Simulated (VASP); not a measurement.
Crystal: Cr.

```
Cr
1.0
    -1.41496    1.41496    1.41496
     1.41496   -1.41496    1.41496
     1.41496    1.41496   -1.41496
Cr
1
Cartesian
  0.0000 0.0000 0.0000
```

Program: VASP 6.6.1. Alike in all runs: task single point; level r2SCAN; potentials or basis VASP PAW PBE potentials, release 64 (Cr_pv); no spin polarisation; cell as given.

Problem. Order these runs on this cell by their pressure, lowest first.
A. k mesh 15 × 15 × 15; cutoff (eV) 550; smearing fermi-dirac 1 eV
B. k mesh 15 × 15 × 15; cutoff (eV) 550; smearing fermi-dirac 0.6 eV
C. k mesh 15 × 15 × 15; cutoff (eV) 520; smearing gaussian 1 eV
D. k mesh 16 × 16 × 16; cutoff (eV) 550; smearing fermi-dirac 0.1 eV
E. k mesh 15 × 15 × 15; cutoff (eV) 550; smearing methfessel-paxton 1 eV

Solution. E (-1.7 GPa), D (0.5 GPa), C (4.1 GPa), B (13.0 GPa), A (35.2 GPa).

Caveats: the PAW data sets were made with another functional, which shifts forces and pressure a little; the run has no spin polarisation.

Time and hardware: 5 timed runs behind this (r2SCAN single point) took 24 to 40 s of wall time each (median 31 s), on one MPI rank of Intel Xeon 6975P-C (Granite Rapids). Launch command: `mpirun -np 1 vasp_std > vasp.out`. The hosts were shared with other jobs.
